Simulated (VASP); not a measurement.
The system is PtS2.

```
Pt S
1.0
     3.70180    0.00000    0.00000
    -1.85090    3.20585    0.00000
     0.00000    0.00000    6.82150
Pt S
1 2
Direct
  0.00000 0.00000 0.00000
  0.33333 0.66667 0.18895
  0.66667 0.33333 0.81105
```

| Quantity | Value |
| --- | --- |
| Program | VASP 6.6.1 |
| Task | relaxation of the atoms |
| Functional | PBE |
| Potentials or basis | VASP PAW PBE potentials, release 64 (Pt, S) |
| Cutoff | 520 eV |
| k mesh | 9 × 9 × 4 |
| Occupations | gaussian, width 0.05 eV |
| Spin | no spin polarisation |

At the start: pressure -8.9 GPa; volume 26.98 Å³/atom.

Problem. Where does the relaxation end?

Solution. Over 3 steps the energy falls by 60.6 meV/atom at a fixed cell; space group P-3m1 (No. 164, to 0.1 Å) before and after.

The path:
```
step  energy change (eV)  largest force (eV/Å)  pressure (GPa)
   1              0.0000                1.3365           -8.95
   2             -0.1331                0.7151           -6.50
   3             -0.1819                0.0098           -3.65
```

Final structure:
```cif
data_structure
_symmetry_space_group_name_H-M 'P 1'
_symmetry_Int_Tables_number 1
_cell_length_a 3.7018
_cell_length_b 3.7018
_cell_length_c 6.8215
_cell_angle_alpha 90.000
_cell_angle_beta 90.000
_cell_angle_gamma 120.000
_cell_volume 80.95
loop_
_atom_site_label
_atom_site_type_symbol
_atom_site_fract_x
_atom_site_fract_y
_atom_site_fract_z
_atom_site_occupancy
Pt1 Pt 0.00000 0.00000 0.00000 1
S1 S 0.33333 0.66667 0.16975 1
S2 S 0.66667 0.33333 0.83025 1
```

Caveat: this functional lacks dispersion, which binds layers or chains, so the pressure and a relaxed spacing across them are unreliable.

Time and hardware: the PBE relaxation behind this (3 atoms in its input) took 94 s of wall time on one MPI rank of Intel Xeon Platinum 8488C (Sapphire Rapids). The command was `mpirun -np 1 vasp_std > vasp.out`. The host was shared with other jobs, which can slow a run.
